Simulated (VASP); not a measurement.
A run of VASP 6.6.1:

The input INCAR:

```
PREC = Accurate ; ENCUT = 520
EDIFF = 1E-6 ; ISMEAR = -1
SIGMA = 0.3 ; LREAL = F
LASPH = T ; NELM = 120
ALGO = Normal ; ISIF = 2
LWAVE = F ; LCHARG = F
GGA = PE ; NBANDS = 60
GGA_COMPAT = F
```

The input KPOINTS:

```
regular mesh
0
Gamma
  2 2 2
```

The input POSCAR:

```
CaF2
1.0
    5.2812000000      0.0000000000      0.0000000000
    0.0000000000      5.2812000000      0.0000000000
    0.0000000000      0.0000000000      5.2812000000
Ca F
4 8
Direct
   -0.0707793683      0.1139135045      0.0338748769
    0.5176475044      0.6166969628     -0.0169279709
    0.4569037340      0.0953003105      0.4598197379
    0.0545519958      0.5008710142      0.5480193895
    0.2062978111      0.3678520033      0.2162576687
    0.6108081497      0.7659812164      0.4732636522
    0.5046959024      1.0182155571      0.0152238128
    0.3700674089      0.3646141029      0.7173748391
    0.8068620768      0.2503029614      0.7179807619
   -0.0258274635      0.8257971673      0.3367605847
    0.1984776187      0.7931909415      0.7031167159
    0.7522532758      0.4057979247      0.1810762705
```

Potentials or basis: VASP PAW PBE potentials, release 64 (Ca_sv, F).

Run with:

```bash
$ cat potpaw_PBE.64/Ca_sv/POTCAR potpaw_PBE.64/F/POTCAR > POTCAR
$ mpirun -np 1 vasp_std > vasp.out
```

Hardware: 1 thread of Intel Xeon 8259CL, with other jobs on the host.

Question: How long does it take, and how much memory?

Answer: It took 2.6 min on 1 thread of Intel Xeon 8259CL, on a shared host, peak memory 0.25 GiB. Counts: scf iterations 16, k points 8.
